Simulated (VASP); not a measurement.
Set up this calculation in VASP 6.6.1, as the native input.

```yaml
Task: single point
Functional: r2SCAN
Potentials_or_basis: VASP PAW PBE potentials, release 64 (Pb_d, Pt, Br, O)
Cutoff: 520 eV
k_mesh: 5 × 5 × 2
Occupations: fermi-dirac, width 0.1 eV
Spin: no spin polarisation
Dipole_correction: no
Further_INCAR_settings: ALGO = Normal; EDIFF = 1e-07; NBANDS = 47
```

The system is PtPbBrO.

```
Pb Pt Br O
1.0
     3.93732    0.00000    0.00000
     0.00000    3.93732    0.00000
     0.00000    0.00000   10.94854
Pb Pt Br O
2 2 2 2
Direct
  0.25000 0.25000 0.89120
  0.75000 0.75000 0.10880
  0.25000 0.25000 0.34470
  0.75000 0.75000 0.65530
  0.25000 0.25000 0.59600
  0.75000 0.75000 0.40400
  0.75000 0.25000 0.00000
  0.25000 0.75000 0.00000
```

One way to write it, as run:

POSCAR

```
PtPbBrO
1.0
    3.9373190000      0.0000000000      0.0000000000
    0.0000000000      3.9373190000      0.0000000000
    0.0000000000      0.0000000000     10.9485370000
Pb Pt Br O
2 2 2 2
Direct
    0.2500000000      0.2500000000      0.8912000000
    0.7500000000      0.7500000000      0.1088000000
    0.2500000000      0.2500000000      0.3447000000
    0.7500000000      0.7500000000      0.6553000000
    0.2500000000      0.2500000000      0.5960000000
    0.7500000000      0.7500000000      0.4040000000
    0.7500000000      0.2500000000      0.0000000000
    0.2500000000      0.7500000000      0.0000000000
```

INCAR.step1

```
ALGO = Normal
EDIFF = 1E-4
ENCUT = 520
GGA = PE
ISMEAR = -1
LASPH = T
LCHARG = F
LREAL = F
LWAVE = T
NBANDS = 47
NELM = 60
PREC = Accurate
SIGMA = 0.1
```

INCAR.step2

```
ALGO = Normal
EDIFF = 1E-7
ENCUT = 520
ISIF = 2
ISMEAR = -1
ISTART = 1
LASPH = T
LCHARG = T
LELF = T
LMIXTAU = T
LREAL = F
LVHAR = T
LWAVE = F
METAGGA = R2SCAN
NBANDS = 47
NELM = 60
PREC = Accurate
SIGMA = 0.1
```

KPOINTS

```
k-points
0
Gamma
  5 5 2
```

Potentials or basis: VASP PAW PBE potentials, release 64 (Pb_d, Pt, Br, O).

Command:

```bash
$ cat potpaw_PBE.64/Pb_d/POTCAR potpaw_PBE.64/Pt/POTCAR potpaw_PBE.64/Br/POTCAR potpaw_PBE.64/O/POTCAR > POTCAR
$ cp INCAR.step1 INCAR
$ mpirun -np 1 vasp_std > vasp.out
$ cp INCAR.step2 INCAR
$ mpirun -np 1 vasp_std > vasp.out
```

Results of the run:

```yaml
Pressure: -0.9 GPa
Largest_force: 1.004 eV/Å
Band_gap_on_the_k_mesh: zero (bands 37 and 38 overlap by 0.89 eV)
```

Caveat: the stress differs along the axes, from -3 to 4 GPa; the PAW data sets were made with another functional, which shifts forces and pressure a little; spin-orbit coupling is left out, which moves the levels of the heavy elements.

Wall time 6.2 min on 1 thread of Intel(R) Xeon(R) Processor (Emerald Rapids), on a shared host, peak memory 0.35 GiB.
